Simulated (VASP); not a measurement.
Zn: single point with PBE

The system is Zn.

```
Zn
1.0
    -1.56545    1.56545    1.56545
     1.56545   -1.56545    1.56545
     1.56545    1.56545   -1.56545
Zn
1
Direct
  0.00000 0.00000 0.00000
```

This isn't the form of Zn at room conditions, which is hcp.

```
Program             : VASP 6.6.1
Task                : single point
Functional          : PBE
Potentials or basis : VASP PAW PBE potentials, release 64 (Zn)
Cutoff              : 500 eV
k mesh              : 18 × 18 × 18
Occupations         : methfessel-paxton, width 0.1 eV
Spin                : no spin polarisation
```

```yaml
Pressure: 0.4 GPa
Band_gap_on_the_k_mesh: zero (bands 6 and 7 overlap by 5.18 eV)
```

Levels at points of the mesh, in eV from the Fermi level:
| k point | band 3 | band 4 | band 5 | band 6 | band 7 | band 8 | band 9 | band 10 |
| --- | --- | --- | --- | --- | --- | --- | --- | --- |
| (0.00, 0.00, 0.00) | -7.75 | -7.75 | -7.25 | -7.25 | 19.10 | 19.10 | 19.10 | 20.80 |
| (0.50, 0.00, 0.00) | -7.27 | -7.21 | -6.91 | -2.65 | -0.96 | 11.35 | 12.73 | 15.34 |
| (0.50, 0.50, 0.50) | -6.99 | -6.99 | -6.99 | 4.22 | 4.22 | 4.22 | 7.55 | 8.59 |

It took 11 s on 1 thread of Intel Xeon 8481C, on a shared host, peak memory 0.15 GiB.
